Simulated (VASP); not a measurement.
# ZrC (P6_3/mmc) in VASP: notebook

The runs below take ZrC through single point, relaxation of cell and atoms, with PBE.

Everything below comes from runs of VASP 6.6.1. Logs are shortened: lines on timing, memory, paths and dates and some standing lists are left out, and cuts for length are marked.

### 1 The cell of the first run

Symmetry: P6_3/mmc, No. 194, hexagonal system. Conventional cell: a = 3.313 Å, b = 3.313 Å, c = 11.373 Å, α = 90.00°, β = 90.00°, γ = 120.00°. Within 3.1 Å of Zr (site symmetry 3m) lie 6 C at 2.34 to 2.43 Å and 1 Zr at 2.98 Å. Within 3.1 Å of C (site symmetry -3m) lie 6 Zr at 2.34 Å. Within 3.5 Å of C (site symmetry -6m2) lie 6 Zr at 2.43 Å and 12 C at 3.31 to 3.43 Å.

The cell was generated, and may not be a known phase.

### 2 Single point, PBE

Contents of INCAR:

```
SYSTEM = ZrC
  PREC = Accurate
  ENCUT = 520
  EDIFF = 1E-7
  ISMEAR = 0
  SIGMA = 0.1
  LREAL = .False.
  LASPH = .True.
  NELM = 80
  ALGO = Normal
  ISIF = 2
  LWAVE = .False.
  LCHARG = .False.
  GGA = PE
  NBANDS = 42
```

Contents of KPOINTS:

```
regular mesh
0
Gamma
  6 6 2
  0 0 0
```

Contents of POSCAR:

```
ZrC
1.0
    3.3127747240      0.0000000028      0.0000000000
   -1.6563873644      2.8689470666      0.0000000000
    0.0000000000      0.0000000000     11.3734166777
Zr C
4 4
Direct
    0.6666666667      0.3333333333      0.8811050424
    0.3333333333      0.6666666667      0.1188949576
    0.3333333333      0.6666666667      0.3811050424
    0.6666666667      0.3333333333      0.6188949576
    0.0000000000      0.0000000000      0.0000000000
    0.0000000000      0.0000000000      0.5000000000
    0.6666666667      0.3333333333      0.2500000000
    0.3333333333      0.6666666667      0.7500000000
```

Potentials or basis: VASP PAW PBE potentials, release 64 (Zr_sv, C).

Started as:

```sh
$ cat potpaw_PBE.64/Zr_sv/POTCAR potpaw_PBE.64/C/POTCAR > POTCAR
$ mpirun -np 1 vasp_std > vasp.out
```

OUTCAR:

```text
SYSTEM = ZrC
   PREC = Accurate
   ENCUT = 520
   EDIFF = 1E-7
   ISMEAR = 0
   LREAL = .False.
   LASPH = .True.
   NELM = 80
   ISIF = 2
   GGA = PE

 ion  position               nearest neighbor table
   1  0.667  0.333  0.881-   5 2.34   5 2.34   5 2.34   8 2.43   8 2.43   8 2.43   4 2.98   2 3.31
                             2 3.31   2 3.31
   2  0.333  0.667  0.119-   5 2.34   5 2.34   5 2.34   7 2.43   7 2.43   7 2.43   3 2.98   1 3.31
                             1 3.31   1 3.31
   3  0.333  0.667  0.381-   6 2.34   6 2.34   6 2.34   7 2.43   7 2.43   7 2.43   2 2.98   4 3.31
                             4 3.31   4 3.31
   4  0.667  0.333  0.619-   6 2.34   6 2.34   6 2.34   8 2.43   8 2.43   8 2.43   1 2.98   3 3.31
                             3 3.31   3 3.31
   5  0.000  0.000  0.000-   1 2.34   2 2.34   2 2.34   1 2.34   1 2.34   2 2.34
   6  0.000  0.000  0.500-   3 2.34   4 2.34   3 2.34   4 2.34   4 2.34   3 2.34
   7  0.667  0.333  0.250-   2 2.43   3 2.43   2 2.43   3 2.43   2 2.43   3 2.43
   8  0.333  0.667  0.750-   1 2.43   4 2.43   1 2.43   4 2.43   1 2.43   4 2.43

  LATTYP: Found a hexagonal cell.
 ALAT       =     3.3127747240
 C/A-ratio  =     3.4331995458

  Lattice vectors:

 A1 = (   3.3127747240,   0.0000000028,   0.0000000000)
 A2 = (  -1.6563873644,   2.8689470666,   0.0000000000)
 A3 = (   0.0000000000,   0.0000000000,  11.3734166777)

Analysis of symmetry for initial positions (statically):
=====================================================================
 Subroutine PRICEL returns:
 Original cell was already a primitive cell.

 Routine SETGRP: Setting up the symmetry group for a
 hexagonal supercell.

 Subroutine GETGRP returns: Found 24 space group operations
 (whereof 12 operations were pure point group operations)
 out of a pool of 24 trial point group operations.

The static configuration has the point symmetry D_3d.
 The point group associated with its full space group is D_6h.

Analysis of symmetry for dynamics (positions and initial velocities):
=====================================================================
 Subroutine PRICEL returns:
 Original cell was already a primitive cell.

 Routine SETGRP: Setting up the symmetry group for a
 hexagonal supercell.

 Subroutine GETGRP returns: Found 24 space group operations
 (whereof 12 operations were pure point group operations)
 out of a pool of 24 trial point group operations.

The dynamic configuration has the point symmetry D_3d.
 The point group associated with its full space group is D_6h.

 Subroutine INISYM returns: Found 24 space group operations
 (whereof 12 operations are pure point group operations),
 and found     1 'primitive' translations

----------------------------------------------------------------------------------------

                                     Primitive cell

  volume of cell :     108.0949

  direct lattice vectors                    reciprocal lattice vectors
     3.312774724  0.000000003  0.000000000     0.301861757  0.174279967  0.000000000
    -1.656387364  2.868947067  0.000000000    -0.000000000  0.348559934  0.000000000
     0.000000000  0.000000000 11.373416678     0.000000000  0.000000000  0.087924326

  length of vectors
     3.312774724  3.312774724 11.373416678     0.348559934  0.348559934  0.087924326

  position of ions in fractional coordinates (direct lattice)
     0.666666667  0.333333333  0.881105042
     0.333333333  0.666666667  0.118894958
     0.333333333  0.666666667  0.381105042
     0.666666667  0.333333333  0.618894958
     0.000000000  0.000000000  0.000000000
     0.000000000  0.000000000  0.500000000
     0.666666667  0.333333333  0.250000000
     0.333333333  0.666666667  0.750000000

  ion indices of the primitive-cell ions
   primitive index   ion index
                 1           1
                 2           2
                 3           3
                 4           4
                 5           5
                 6           6
                 7           7
                 8           8

----------------------------------------------------------------------------------------

 KPOINTS: regular mesh

Automatic generation of k-mesh.
 Grid dimensions read from file:
 generate k-points for:    6    6    2

 Generating k-lattice:

  Cartesian coordinates                     Fractional coordinates (reciprocal lattice)
     0.050310293  0.029046661  0.000000000     0.166666667  0.000000000  0.000000000
    -0.000000000  0.058093322  0.000000000     0.000000000  0.166666667  0.000000000
     0.000000000  0.000000000  0.043962163     0.000000000  0.000000000  0.500000000

  Length of vectors
     0.058093322  0.058093322  0.043962163

  Shift w.r.t. Gamma in fractional coordinates (k-lattice)
     0.000000000  0.000000000  0.000000000

 Subroutine IBZKPT returns following result:
 ===========================================

 Found     14 irreducible k-points:

 Following reciprocal coordinates:
            Coordinates               Weight
  0.000000  0.000000  0.000000      1.000000
  0.166667  0.000000  0.000000      6.000000
  0.333333  0.000000  0.000000      6.000000
  0.500000  0.000000  0.000000      3.000000
  0.166667  0.166667  0.000000      6.000000
  0.333333  0.166667  0.000000     12.000000
  0.333333  0.333333  0.000000      2.000000
  0.000000  0.000000  0.500000      1.000000
  0.166667  0.000000  0.500000      6.000000
  0.333333  0.000000  0.500000      6.000000
  0.500000  0.000000  0.500000      3.000000
  0.166667  0.166667  0.500000      6.000000
  0.333333  0.166667  0.500000     12.000000
  0.333333  0.333333  0.500000      2.000000
   k-points           NKPTS =     14   k-points in BZ     NKDIM =     14   number of bands    NBANDS=     42
   number of dos      NEDOS =    301   number of ions     NIONS =      8
   total plane-waves  NPLWV =  70560
   dimension x,y,z NGX =    28 NGY =   28 NGZ =   90
   dimension x,y,z NGXF=    56 NGYF=   56 NGZF=  180
   ions per type =               4   4
   NGX,Y,Z   is equivalent  to a cutoff of  14.05, 14.05, 13.16 a.u.
   NGXF,Y,Z  is equivalent  to a cutoff of  28.10, 28.10, 26.31 a.u.
 SYSTEM =  ZrC
   PREC   = accura    normal or accurate (medium, high low for compatibility)
   ISTART =      0    job   : 0-new  1-cont  2-samecut
   ICHARG =      2    charge: 1-file 2-atom 10-const
   ISPIN  =      1    spin polarized calculation?
   LNONCOLLINEAR =      F non collinear calculations
   LSORBIT =      F    spin-orbit coupling
   LASPH  =      T    aspherical Exc in radial PAW
   ENCUT  =  520.0 eV  38.22 Ry    6.18 a.u.   6.16  6.16 21.15*2*pi/ulx,y,z
   NELM   =     80;   NELMIN=  2; NELMDL= -5     # of ELM steps
   EDIFF  = 0.1E-06   stopping-criterion for ELM
   LREAL  =      F    real-space projection
   EDIFFG = 0.1E-05   stopping-criterion for IOM
   NSW    =      0    number of steps for IOM
   IBRION =     -1    ionic relax: 0-MD 1-quasi-New 2-CG
   NFREE  =      0    steps in history (QN), initial steepest desc. (CG)
   ISIF   =      2    stress and relaxation
   ISYM   =      2    0-nonsym 1-usesym 2-fastsym
   POTIM  = 0.5000    time-step for ionic-motion
   TEBEG  =    0.0;   TEEND  =   0.0 temperature during run
   PSTRESS=    0.0 pullay stress
   NELECT =      64.0000    total number of electrons
   NUPDOWN=      -1.0000    fix difference up-down
   EMIN   =  10.00;   EMAX   =-10.00  energy-range for DOS
   EFERMI =   0.00;   METHOD = LEGACY
   ISMEAR =     0;   SIGMA  =   0.10  broadening in eV -4-tet -1-fermi 0-gaus
   EFERMI_NEDOS =   21; number of points for ismear=-14 and -15
   IALGO  =     38    algorithm
   IMIX   =      4    mixing-type and parameters
     AMIX     =   0.40;   BMIX     =  1.00
     AMIX_MAG =   1.60;   BMIX_MAG =  1.00
  volume/ion in A,a.u.               =      13.51        91.18
  Fermi-wavevector in a.u.,A,eV,Ry     =   1.374674  2.597757 25.711315  1.889728
  Thomas-Fermi vector in A             =   2.500079
   LORBIT       =      0    0 simple, 1 ext, 2 COOP (PROOUT), +10 PAW based schemes
   GGA     = PE    functional components
   LHFCALC =     F    Hartree Fock is set to
   AEXX    =    0.0000 exact exchange contribution
   IVDW    =     0    specifies the selected vdW correction
   LEPSILON=     F    determine dielectric tensor
   LRPA    =     F    only Hartree local field effects (RPA)
 non-spin polarized calculation
 Gauss-broadening in eV      SIGMA  =   0.10
  energy-cutoff  :      520.00
  volume of cell :      108.09
 maximum number of plane-waves:      2932
 NGX is ok and might be reduce to    28

 number of electron      64.0000001 magnetization

 Free energy of the ion-electron system (eV)
  ---------------------------------------------------
  ext. energy  EPLUGINS =         0.00000000
  ---------------------------------------------------
  free energy    TOTEN  =       -75.46055521 eV

  energy without entropy =      -75.44686608  energy(sigma->0) =      -75.45371065

 E-fermi :   8.9087     XC(G=0): -11.9073

 val. band max:        8.8866525779   @ k =   0.3333   0.0000   0.5000
 cond. band min:       8.9482556206   @ k =   0.0000   0.0000   0.0000
 fundamental gap:      0.0616030427
 Fermi energy:         8.9087472389

 k-point     1 :       0.0000    0.0000    0.0000
  band No.  band energies     occupation
      1     -39.1374      2.00000
      2     -39.0848      2.00000
      3     -39.0819      2.00000
      4     -39.0285      2.00000
      5     -17.7005      2.00000
      6     -17.2762      2.00000
[... 34 lines left out ...]
     41      12.2304      0.00000
     42      12.4899      0.00000

 k-point     2 :       0.1667    0.0000    0.0000
  band No.  band energies     occupation
      1     -39.1171      2.00000
      2     -39.0706      2.00000
      3     -39.0620      2.00000
      4     -39.0149      2.00000
      5     -17.6442      2.00000
      6     -17.2878      2.00000
[... 529 lines left out ...]
     41      14.0260      0.00000
     42      14.0260      0.00000

 k-point    14 :       0.3333    0.3333    0.5000
  band No.  band energies     occupation
      1     -39.0328      2.00000
      2     -39.0328      2.00000
      3     -38.9793      2.00000
      4     -38.9793      2.00000
      5     -17.4167      2.00000
      6     -17.4167      2.00000
[... 34 lines left out ...]
     41      13.8686      0.00000
     42      13.8699      0.00000

------------------------ aborting loop because EDIFF is reached ----------------------------------------

  FORCE on cell =-STRESS in cart. coord.  units (eV):
  Direction    XX          YY          ZZ          XY          YZ          ZX
  --------------------------------------------------------------------------------------
  -------------------------------------------------------------------------------------
  Total       -0.0683871     -0.0683871     -0.0114365     -0.0000000      0.0000000      0.0000000
  in kB       -1.0136295     -1.0136295     -0.1695114     -0.0000000      0.0000000      0.0000000
  external PRESSURE =      -0.7322568 kB  Pullay stress =       0.0000000 kB

 VOLUME and BASIS-vectors are now :
 -----------------------------------------------------------------------------
  energy-cutoff  :      520.00
  volume of cell :      108.09
      direct lattice vectors                 reciprocal lattice vectors
     3.312774724  0.000000003  0.000000000     0.301861757  0.174279967  0.000000000
    -1.656387364  2.868947067  0.000000000    -0.000000000  0.348559934  0.000000000
     0.000000000  0.000000000 11.373416678     0.000000000  0.000000000  0.087924326

 POSITION                                       TOTAL-FORCE (eV/Angst)
 -----------------------------------------------------------------------------------
      1.65639      0.95632     10.02117        -0.000000     -0.000000     -0.031806
     -0.00000      1.91263      1.35224         0.000000      0.000000      0.031806
     -0.00000      1.91263      4.33447         0.000000      0.000000     -0.031806
      1.65639      0.95632      7.03895        -0.000000     -0.000000      0.031806
      0.00000      0.00000      0.00000         0.000000     -0.000000      0.000000
      0.00000      0.00000      5.68671         0.000000     -0.000000      0.000000
      1.65639      0.95632      2.84335         0.000000     -0.000000      0.000000
     -0.00000      1.91263      8.53006         0.000000      0.000000      0.000000
 -----------------------------------------------------------------------------------
    total drift:                               -0.000000      0.000000     -0.000000

  FREE ENERGIE OF THE ION-ELECTRON SYSTEM (eV)
  ---------------------------------------------------
  free  energy   TOTEN  =       -75.4605552123 eV

  energy  without entropy=      -75.4468660845  energy(sigma->0) =      -75.45371065
```

Wall time 94 s (1 thread of Intel Xeon Platinum 8488C (Sapphire Rapids), shared host); peak memory 0.26 GiB.

What came out:

- Free energy: -75.4606 eV
- Pressure: -0.1 GPa
- Largest force: 0.032 eV/Å
- Band gap on the k mesh: zero (bands 32 and 33 overlap by 1.47 eV)

Forces in eV/Å, atoms in the order of the input:
```
Zr   0.000  0.000 -0.032
Zr   0.000  0.000  0.032
Zr   0.000  0.000 -0.032
Zr   0.000  0.000  0.032
C    0.000  0.000  0.000
C    0.000  0.000  0.000
C    0.000  0.000  0.000
C    0.000  0.000  0.000
```

Levels at points of the mesh, in eV from the Fermi level:
```csv
k point,band 30,band 31,band 32,band 33,band 34,band 35
"(0.00, 0.00, 0.00)",0.04,0.96,1.39,1.39,1.68,1.68
"(0.50, 0.00, 0.00)",-0.99,-0.95,-0.50,0.48,0.50,1.92
"(0.00, 0.00, 0.50)",0.13,0.13,0.13,1.70,1.70,1.92
"(0.50, 0.00, 0.50)",-1.06,-0.13,-0.13,-0.09,-0.09,2.88
```

Caveat: the k points lie up to 0.37 Å⁻¹ apart, too coarse for converged energies and pressures of a metal.

### 3 Single point, PBE

This run uses another cell than the first one, of 16.68 Å³/atom.

Contents of INCAR:

```
SYSTEM = ZrC
PREC = Accurate
ENCUT = 520
EDIFF = 1E-6
ISMEAR = 0
SIGMA = 0.1
LREAL = .FALSE.
LASPH = .TRUE.
NELM = 100
ALGO = Normal
ISIF = 2
LWAVE = .FALSE.
LCHARG = .TRUE.
GGA = PE
LELF = .TRUE.
LVHAR = .TRUE.
NBANDS = 42
```

Contents of KPOINTS:

```
Automatic mesh
0
G
  6 6 2
  0 0 0
```

Contents of POSCAR:

```
ZrC
1.0
    3.4257056300      0.0000000000      0.0000000000
   -1.7128528200      2.9667481000      0.0000000000
    0.0000000000      0.0000000000     13.1282867200
Zr C
4 4
Direct
    0.6666666700      0.3333333300      0.8771510100
    0.3333333300      0.6666666700      0.1228489900
    0.3333333300      0.6666666700      0.3771510100
    0.6666666700      0.3333333300      0.6228489900
    0.0000000000      0.0000000000      0.0000000000
    0.0000000000      0.0000000000      0.5000000000
    0.6666666700      0.3333333300      0.2500000000
    0.3333333300      0.6666666700      0.7500000000
```

Potentials or basis: VASP PAW PBE potentials, release 64 (Zr_sv, C).

Started as:

```sh
$ cat potpaw_PBE.64/Zr_sv/POTCAR potpaw_PBE.64/C/POTCAR > POTCAR
$ mpirun -np 1 vasp_std > vasp.out
```

It took 2.6 min on 1 thread of Intel Xeon Platinum 8488C (Sapphire Rapids), shared host; peak memory 0.27 GiB.

It converged, with:

```yaml
Free_energy: -71.5386 eV
Pressure: -29.0 GPa
Largest_force: 0.738 eV/Å
Band_gap_on_the_k_mesh: zero (bands 32 and 33 overlap by 1.35 eV)
```

Forces on the atoms (eV/Å):
```
Zr   0.000  0.000  0.738
Zr   0.000  0.000 -0.738
Zr   0.000  0.000  0.738
Zr   0.000  0.000 -0.738
C    0.000  0.000  0.000
C    0.000  0.000  0.000
C    0.000  0.000  0.000
C    0.000  0.000  0.000
```

Stress tensor (GPa, compression positive):
```
-18.39   0.00   0.00
  0.00 -18.39   0.00
  0.00   0.00 -50.31
```

Levels at points of the mesh, in eV from the Fermi level:
```
           k point  band 29  band 30  band 31  band 32  band 33  band 34  band 35  band 36
(0.00, 0.00, 0.00)    -0.50    -0.50     0.23     1.26     1.26     1.33     1.33     1.74
(0.50, 0.00, 0.00)    -1.02    -0.88    -0.76    -0.72     0.01     0.46     0.90     1.81
(0.00, 0.00, 0.50)     0.24     0.24     0.24     0.24     0.99     0.99     1.82     1.82
(0.50, 0.00, 0.50)    -1.28    -1.28    -0.32    -0.32    -0.04    -0.04     1.37     1.37
```

Caveat: the stress differs along the axes, from -50 to -18 GPa.

[end of part 1 of 2]

The gap in the log of VASP goes by the Fermi energy; the results here count the filled bands.